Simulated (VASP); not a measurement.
**AlCo: single point with PBE**

AlCo:

```
Al Co
1.0
     0.00000   -2.85190    0.00000
     0.00000    0.00000   -2.85190
    10.05571    0.00000    0.00000
Al Co
3 3
Direct
  0.00000 0.00000 0.21269
  0.00000 0.00000 0.49630
  0.00000 0.00000 0.77991
  0.50000 0.50000 0.07089
  0.50000 0.50000 0.35450
  0.50000 0.50000 0.63811
```

This cell differs from its parent crystal: the distance across one plane changed.

```
Program                : VASP 6.6.1
Task                   : single point
Functional             : PBE
Potentials or basis    : VASP PAW PBE potentials, release 64 (Al, Co)
Cutoff                 : 520 eV
k mesh                 : 21 × 21 × 7
Occupations            : gaussian, width 0.15 eV
Spin                   : no spin polarisation
Dipole correction      : no
Further INCAR settings : ALGO = Fast; EDIFF = 1e-07; NBANDS = 27
```

```yaml
Pressure: -6.4 GPa
Largest_force: 0.981 eV/Å
Band_gap_on_the_k_mesh: zero (bands 18 and 19 overlap by 0.81 eV)
```

Forces on the atoms (eV/Å):
```
Al  -0.746  0.000  0.000
Al  -0.239  0.000  0.000
Al   0.981  0.000  0.000
Co  -0.550  0.000  0.000
Co   0.163  0.000  0.000
Co   0.392  0.000  0.000
```

Stress tensor (GPa, compression positive):
```
-6.33  0.00  0.00
 0.00 -6.43  0.00
 0.00  0.00 -6.43
```

Levels at points of the mesh, in eV from the Fermi level:
| k point | band 15 | band 16 | band 17 | band 18 | band 19 | band 20 | band 21 | band 22 |
| --- | --- | --- | --- | --- | --- | --- | --- | --- |
| (0.00, 0.00, 0.00) | -0.82 | -0.63 | -0.32 | -0.32 | 0.06 | 0.59 | 3.87 | 5.05 |

Wall time 5.8 min on 1 thread of Intel(R) Xeon(R) 6975P-C (Granite Rapids), on a shared host, peak memory 0.57 GiB.

Caveat: the cell differs from its parent crystal (the distance across one plane changed); the cell stands under tension; the run has no spin polarisation. Spin polarisation is off, so any magnetic state and its effect on volume and gap are missing.
